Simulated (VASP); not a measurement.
# BiTe (R-3m) in VASP: relaxation of shape and atoms at fixed volume with r2SCAN

Aim: the relaxation of shape and atoms at fixed volume of BiTe with r2SCAN.

All numbers are computed with VASP 6.6.1; they aren't measurements. Logs are shortened: lines on timing, memory, paths and dates and some standing lists are left out, and cuts for length are marked.

**1. The cell of the first run**

The structure is trigonal, space group R-3m (No. 166). Conventional cell: a = 4.889 Å, b = 4.889 Å, c = 10.197 Å, α = 90.00°, β = 90.00°, γ = 120.00°. Bi (site symmetry -3m) has 6 Te at 3.29 Å and 6 Bi at 4.42 Å within 4.5 Å. Te (site symmetry -3m) has 6 Bi at 3.29 Å and 6 Te at 4.42 Å within 4.5 Å.

**2. Relaxation of shape and atoms at fixed volume, r2SCAN (35.18 Å³/atom)**

Contents of POSCAR:

```
BiTe
1.0
    2.4446531263      1.4114211405      3.3990262347
   -2.4446531263      1.4114211405      3.3990262347
    0.0000000000     -2.8228422811      3.3990262347
Bi Te
1 1
Direct
    0.5000000000      0.5000000000      0.5000000000
    0.0000000000      0.0000000000      0.0000000000
```

Contents of INCAR.step1:

```
PREC = Accurate ; ENCUT = 600
ISMEAR = 0 ; SIGMA = 0.1
LREAL = F ; LASPH = T
NELM = 80 ; GGA = PE
ALGO = Normal ; EDIFF = 1E-4
LWAVE = T ; LCHARG = F
KPAR = 4
```

Contents of INCAR.step2:

```
PREC = Accurate ; ENCUT = 600
EDIFF = 1E-6 ; ISMEAR = 0
SIGMA = 0.1 ; LREAL = F
LASPH = T ; NELM = 80
ALGO = Normal ; ISIF = 4
LWAVE = F ; LCHARG = F
METAGGA = R2SCAN ; LMIXTAU = T
IBRION = 2 ; NSW = 50
EDIFFG = -0.01 ; ISTART = 1
KPAR = 4
```

Contents of KPOINTS:

```
regular mesh
0
Gamma
  12 12 12
```

Potentials or basis: VASP PAW PBE potentials, release 64 (Bi_d, Te).

Launch:

```
$ cat potpaw_PBE.64/Bi_d/POTCAR potpaw_PBE.64/Te/POTCAR > POTCAR
$ cp INCAR.step1 INCAR
$ mpirun -np 4 vasp_std > vasp.out
$ cp INCAR.step2 INCAR
$ mpirun -np 4 vasp_std > vasp.out
```

OUTCAR:

```text
PREC = Accurate
   ENCUT = 600
   EDIFF = 1E-6
   ISMEAR = 0
   LREAL = F
   LASPH = T
   NELM = 80
   ISIF = 4
   METAGGA = R2SCAN
   IBRION = 2
   NSW = 50
   EDIFFG = -0.01
   ISTART = 1

 ion  position               nearest neighbor table
   1  0.500  0.500  0.500-   2 3.29   2 3.29   2 3.29   2 3.29   2 3.29   2 3.29
   2  0.000  0.000  0.000-   1 3.29   1 3.29   1 3.29   1 3.29   1 3.29   1 3.29

  LATTYP: Found a trigonal (rhomboedric) cell.
 ALAT       =     4.4183501319
 COS(alpha) =     0.3877282390

  Lattice vectors:

 A1 = (   2.4446531263,   1.4114211405,   3.3990262347)
 A2 = (  -2.4446531263,   1.4114211405,   3.3990262347)
 A3 = (   0.0000000000,  -2.8228422811,   3.3990262347)

Analysis of symmetry for initial positions (statically):
=====================================================================
 Subroutine PRICEL returns:
 Original cell was already a primitive cell.

 Routine SETGRP: Setting up the symmetry group for a
 trigonal (rhombohedral) supercell.

 Subroutine GETGRP returns: Found 12 space group operations
 (whereof 12 operations were pure point group operations)
 out of a pool of 12 trial point group operations.

The static configuration has the point symmetry D_3d.

Analysis of symmetry for dynamics (positions and initial velocities):
=====================================================================
 Subroutine PRICEL returns:
 Original cell was already a primitive cell.

 Routine SETGRP: Setting up the symmetry group for a
 trigonal (rhombohedral) supercell.

 Subroutine GETGRP returns: Found 12 space group operations
 (whereof 12 operations were pure point group operations)
 out of a pool of 12 trial point group operations.

The dynamic configuration has the point symmetry D_3d.

 Subroutine INISYM returns: Found 12 space group operations
 (whereof 12 operations are pure point group operations),
 and found     1 'primitive' translations

----------------------------------------------------------------------------------------

                                     Primitive cell

  volume of cell :      70.3687

  direct lattice vectors                    reciprocal lattice vectors
     2.444653126  1.411421140  3.399026235     0.204527994  0.118084292  0.098067302
    -2.444653126  1.411421140  3.399026235    -0.204527994  0.118084292  0.098067302
     0.000000000 -2.822842281  3.399026235     0.000000000 -0.236168585  0.098067302

  length of vectors
     4.418350132  4.418350132  4.418350132     0.255720152  0.255720152  0.255720152

  position of ions in fractional coordinates (direct lattice)
     0.500000000  0.500000000  0.500000000
     0.000000000  0.000000000  0.000000000

  ion indices of the primitive-cell ions
   primitive index   ion index
                 1           1
                 2           2

----------------------------------------------------------------------------------------

 KPOINTS: regular mesh

Automatic generation of k-mesh.
 Grid dimensions read from file:
 generate k-points for:   12   12   12

 Generating k-lattice:

  Cartesian coordinates                     Fractional coordinates (reciprocal lattice)
     0.017044000  0.009840358  0.008172275     0.083333333  0.000000000  0.000000000
    -0.017044000  0.009840358  0.008172275     0.000000000  0.083333333  0.000000000
     0.000000000 -0.019680715  0.008172275     0.000000000  0.000000000  0.083333333

  Length of vectors
     0.021310013  0.021310013  0.021310013

  Shift w.r.t. Gamma in fractional coordinates (k-lattice)
     0.000000000  0.000000000  0.000000000

 Subroutine IBZKPT returns following result:
 ===========================================

 Found    189 irreducible k-points:

 Following reciprocal coordinates:
            Coordinates               Weight
  0.000000  0.000000  0.000000      1.000000
  0.083333 -0.000000 -0.000000      6.000000
  0.166667 -0.000000 -0.000000      6.000000
  0.250000 -0.000000 -0.000000      6.000000
  0.333333  0.000000 -0.000000      6.000000
  0.416667 -0.000000 -0.000000      6.000000
[... 16 lines left out ...]
  0.500000  0.166667 -0.000000     12.000000
 -0.416667  0.166667  0.000000     12.000000
 [... further k-points ...]
   k-points           NKPTS =    189   k-points in BZ     NKDIM =    189   number of bands    NBANDS=     14
   number of dos      NEDOS =    301   number of ions     NIONS =      2
   total plane-waves  NPLWV =  46656
   dimension x,y,z NGX =    36 NGY =   36 NGZ =   36
   dimension x,y,z NGXF=    72 NGYF=   72 NGZF=   72
   ions per type =               1   1
   NGX,Y,Z   is equivalent  to a cutoff of  13.55, 13.55, 13.55 a.u.
   NGXF,Y,Z  is equivalent  to a cutoff of  27.09, 27.09, 27.09 a.u.
 SYSTEM =  unknown system
   PREC   = accura    normal or accurate (medium, high low for compatibility)
   ISTART =      1    job   : 0-new  1-cont  2-samecut
   ICHARG =      0    charge: 1-file 2-atom 10-const
   ISPIN  =      1    spin polarized calculation?
   LNONCOLLINEAR =      F non collinear calculations
   LSORBIT =      F    spin-orbit coupling
   LASPH  =      T    aspherical Exc in radial PAW
   ENCUT  =  600.0 eV  44.10 Ry    6.64 a.u.   8.82  8.82  8.82*2*pi/ulx,y,z
   NELM   =     80;   NELMIN=  2; NELMDL=  0     # of ELM steps
   EDIFF  = 0.1E-05   stopping-criterion for ELM
   LREAL  =      F    real-space projection
   EDIFFG = -.1E-01   stopping-criterion for IOM
   NSW    =     50    number of steps for IOM
   IBRION =      2    ionic relax: 0-MD 1-quasi-New 2-CG
   NFREE  =      1    steps in history (QN), initial steepest desc. (CG)
   ISIF   =      4    stress and relaxation
   ISYM   =      2    0-nonsym 1-usesym 2-fastsym
   POTIM  = 0.5000    time-step for ionic-motion
   TEBEG  =    0.0;   TEEND  =   0.0 temperature during run
   PSTRESS=    0.0 pullay stress
   NELECT =      21.0000    total number of electrons
   NUPDOWN=      -1.0000    fix difference up-down
   EMIN   =  10.00;   EMAX   =-10.00  energy-range for DOS
   EFERMI =   0.00;   METHOD = LEGACY
   ISMEAR =     0;   SIGMA  =   0.10  broadening in eV -4-tet -1-fermi 0-gaus
   EFERMI_NEDOS =   21; number of points for ismear=-14 and -15
   IALGO  =     38    algorithm
   IMIX   =      4    mixing-type and parameters
     AMIX     =   0.40;   BMIX     =  1.00
     AMIX_MAG =   1.60;   BMIX_MAG =  1.00
  volume/ion in A,a.u.               =      35.18       237.44
  Fermi-wavevector in a.u.,A,eV,Ry     =   1.094010  2.067380 16.284247  1.196858
  Thomas-Fermi vector in A             =   2.230307
   LORBIT       =      0    0 simple, 1 ext, 2 COOP (PROOUT), +10 PAW based schemes
   METAGGA = R2SCAN    functional components
   LHFCALC =     F    Hartree Fock is set to
   AEXX    =    0.0000 exact exchange contribution
   IVDW    =     0    specifies the selected vdW correction
   LEPSILON=     F    determine dielectric tensor
   LRPA    =     F    only Hartree local field effects (RPA)
 conjugate gradient relaxation of ions
 non-spin polarized calculation
 Gauss-broadening in eV      SIGMA  =   0.10
  energy-cutoff  :      600.00
  volume of cell :       70.37
 maximum number of plane-waves:      2365
   NGX = 17   NGY = 17   NGZ = 17

--------------------------------------- Ionic step        1  -------------------------------------------

 number of electron      21.0000000 magnetization

 Free energy of the ion-electron system (eV)
  ---------------------------------------------------
  ext. energy  EPLUGINS =         0.00000000
  ---------------------------------------------------
  free energy    TOTEN  =       -84.00796116 eV

  energy without entropy =      -84.00020570  energy(sigma->0) =      -84.00408343

------------------------ aborting loop because EDIFF is reached ----------------------------------------

  FORCE on cell =-STRESS in cart. coord.  units (eV):
  Direction    XX          YY          ZZ          XY          YZ          ZX
  --------------------------------------------------------------------------------------
  -------------------------------------------------------------------------------------
  Total       -1.1776121     -1.1776121     -0.9985551      0.0000000      0.0000000      0.0000000
  in kB      -26.8122469    -26.8122469    -22.7354194      0.0000000      0.0000000      0.0000000
  external PRESSURE =     -25.4533044 kB  Pullay stress =       0.0000000 kB

 VOLUME and BASIS-vectors are now :
 -----------------------------------------------------------------------------
  energy-cutoff  :      600.00
  volume of cell :       70.37
      direct lattice vectors                 reciprocal lattice vectors
     2.444653126  1.411421140  3.399026235     0.204527994  0.118084292  0.098067302
    -2.444653126  1.411421140  3.399026235    -0.204527994  0.118084292  0.098067302
     0.000000000 -2.822842281  3.399026235     0.000000000 -0.236168585  0.098067302
[... 217 lines left out ...]
 POSITION                                       TOTAL-FORCE (eV/Angst)
 -----------------------------------------------------------------------------------
      0.00000     -0.00000      5.55899         0.000000     -0.000000     -0.000000
      0.00000      0.00000      0.00000        -0.000000      0.000000      0.000000
 -----------------------------------------------------------------------------------
    total drift:                               -0.000000     -0.000000      0.000000

  FREE ENERGIE OF THE ION-ELECTRON SYSTEM (eV)
  ---------------------------------------------------
  free  energy   TOTEN  =       -84.0145619907 eV

  energy  without entropy=      -84.0074695698  energy(sigma->0) =      -84.01101578

--------------------------------------- Ionic step        8  -------------------------------------------

 number of electron      20.9999994 magnetization

 Free energy of the ion-electron system (eV)
  ---------------------------------------------------
  ext. energy  EPLUGINS =         0.00000000
  ---------------------------------------------------
  free energy    TOTEN  =       -84.01535461 eV

  energy without entropy =      -84.00931947  energy(sigma->0) =      -84.01233704

 E-fermi :   6.1301     XC(G=0):  -9.8189

 val. band max:        6.1291539900   @ k =   0.2500   0.2500   0.0833
 cond. band min:       6.1359810978   @ k =  -0.2500   0.2500   0.0000
 fundamental gap:      0.0068271078
 Fermi energy:         6.1300611688

 k-point     1 :       0.0000    0.0000    0.0000
  band No.  band energies     occupation
      1     -17.7594      2.00000
      2     -17.7594      2.00000
      3     -17.7561      2.00000
      4     -17.7561      2.00000
      5     -17.7557      2.00000
      6      -7.7531      2.00000
      7      -2.3316      2.00000
      8       3.4319      2.00000
      9       3.4372      2.00000
     10       3.4372      2.00000
     11       8.2864      0.00000
     12       8.2864      0.00000
     13       8.2889      0.00000
     14      11.2027      0.00000

 k-point     2 :       0.0833   -0.0000   -0.0000
  band No.  band energies     occupation
      1     -17.7597      2.00000
      2     -17.7596      2.00000
      3     -17.7560      2.00000
      4     -17.7558      2.00000
      5     -17.7553      2.00000
      6      -7.6906      2.00000
      7      -2.4900      2.00000
      8       3.4550      2.00000
      9       3.4596      2.00000
     10       3.5096      2.00000
[... 362 lines left out ...]
 k-point    24 :      -0.4167    0.1667    0.0000
  band No.  band energies     occupation
      1     -17.7650      2.00000
      2     -17.7624      2.00000
      3     -17.7535      2.00000
      4     -17.7508      2.00000
      5     -17.7495      2.00000
      6      -5.7632      2.00000
      7      -5.2855      2.00000
      8       2.2384      2.00000
      9       3.5097      2.00000
     10       3.6679      2.00000
     11       6.2883      0.02525
     12       6.3765      0.00049
     13       8.0484      0.00000
     14      12.6761      0.00000

 [... further k-points ...]

------------------------ aborting loop because EDIFF is reached ----------------------------------------

  FORCE on cell =-STRESS in cart. coord.  units (eV):
  Direction    XX          YY          ZZ          XY          YZ          ZX
  --------------------------------------------------------------------------------------
  -------------------------------------------------------------------------------------
  Total       -0.8086576     -0.8086576     -0.8214528     -0.0000000     -0.0000000     -0.0000000
  in kB      -18.4117736    -18.4117736    -18.7030991     -0.0000000     -0.0000000     -0.0000000
  external PRESSURE =     -18.5088821 kB  Pullay stress =       0.0000000 kB

 VOLUME and BASIS-vectors are now :
 -----------------------------------------------------------------------------
  energy-cutoff  :      600.00
  volume of cell :       70.37
      direct lattice vectors                 reciprocal lattice vectors
     2.316583298  1.337479991  3.785237777     0.215835105  0.124612456  0.088061399
    -2.316583298  1.337479991  3.785237777    -0.215835105  0.124612456  0.088061399
    -0.000000000 -2.674959981  3.785237777     0.000000000 -0.249224912  0.088061399

 POSITION                                       TOTAL-FORCE (eV/Angst)
 -----------------------------------------------------------------------------------
      0.00000     -0.00000      5.67786        -0.000000     -0.000000     -0.000000
     -0.00000     -2.67496      3.78524         0.000000      0.000000      0.000000
 -----------------------------------------------------------------------------------
    total drift:                               -0.000000     -0.000000      0.000000

  FREE ENERGIE OF THE ION-ELECTRON SYSTEM (eV)
  ---------------------------------------------------
  free  energy   TOTEN  =       -84.0153546077 eV

  energy  without entropy=      -84.0093194706  energy(sigma->0) =      -84.01233704

 reached required accuracy - stopping structural energy minimisation
```

Wall time 41 min (4 MPI ranks of Oxide Virtual Turin-like, shared host); peak memory 0.4 GiB.

What came out:

```yaml
Free_energy: -84.0154 eV
Energy_gained_by_relaxing: 3.7 meV/atom
Ionic_steps: 8
Pressure_after_relaxing: -1.9 GPa
Band_gap_on_the_k_mesh: zero (an odd number of electrons rules out a gap without spin polarisation)
```

The path:
```csv
step,energy change (eV),largest force (eV/Å),pressure (GPa),volume (Å³)
1,0.0000,0.0000,-2.55,70.37
2,-0.0005,0.0000,-2.51,70.37
3,-0.0014,0.0000,-2.41,70.37
4,-0.0028,0.0000,-2.23,70.37
5,-0.0056,0.0000,-1.98,70.37
6,-0.0061,0.0000,-1.87,70.37
7,-0.0066,0.0000,-1.87,70.37
8,-0.0074,0.0000,-1.85,70.37
```

Final structure:
```
CELL_PARAMETERS angstrom
2.31658 1.33748 3.78524
-2.31658 1.33748 3.78524
0.00000 -2.67496 3.78524
ATOMIC_POSITIONS crystal
Bi 0.50000 0.50000 0.50000
Te 0.00000 0.00000 0.00000
```

Levels at points of the mesh, in eV from the Fermi level:
```tsv
k point	band 7	band 8	band 9	band 10	band 11	band 12	band 13	band 14
(0.00, 0.00, 0.00)	-8.46	-2.70	-2.69	-2.69	2.16	2.16	2.16	5.07
(0.50, 0.00, 0.00)	-11.59	-2.04	-2.03	-1.66	-0.69	-0.64	-0.63	7.73
(0.50, 0.50, 0.00)	-10.31	-5.70	-4.12	-4.11	2.65	3.58	3.58	4.95
(0.50, 0.50, 0.50)	-11.60	-2.03	-2.03	-1.65	-0.69	-0.63	-0.63	7.73
```

Caveat: the PAW data sets were made with another functional, which shifts forces and pressure a little; spin-orbit coupling is left out, which moves the levels of the heavy elements; an odd number of electrons without spin polarisation forces a metal; a magnetic or distorted state may lie lower.
